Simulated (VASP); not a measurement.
Input of a VASP 6.6.1 run:

File INCAR:

```
ALGO = Normal ; EDIFF = 1E-6
ENCUT = 400 ; GGA = PE
GGA_COMPAT = False ; ISIF = 2
ISMEAR = 0 ; IVDW = 12
LASPH = True ; LCHARG = False
LREAL = False ; LWAVE = False
NBANDS = 8 ; NELM = 120
NELMDL = -8 ; PREC = Accurate
SIGMA = 0.02
```

The input KPOINTS:

```
k-points
0
Gamma
  1 1 1
```

File POSCAR:

```
H
1.0
   10.0000000000      0.0000000000      0.0000000000
    0.0000000000     10.0000000000      0.0000000000
    0.0000000000      0.0000000000     10.0000000000
H
2
Direct
    0.5000000000      0.5000000000      0.4690000000
    0.5000000000      0.5000000000      0.5310000000
```

Potentials or basis: VASP PAW PBE potentials, release 64 (H).

Run with:

```bash
$ cat potpaw_PBE.64/H/POTCAR > POTCAR
$ mpirun -np 1 vasp_gam > vasp.out
```

What does it give for the largest force?

7.106 eV/Å.

Estimate the gap between the frontier levels.

10.83 eV.

Forces in eV/Å, atoms in the order of the input:
```
H    0.000  0.000 -7.106
H    0.000  0.000  7.106
```

The PBE+D3(BJ) single point behind this (2 atoms in its input) took 77 s on one MPI rank of Intel Xeon 8259CL. The host was shared, so the time is rough.
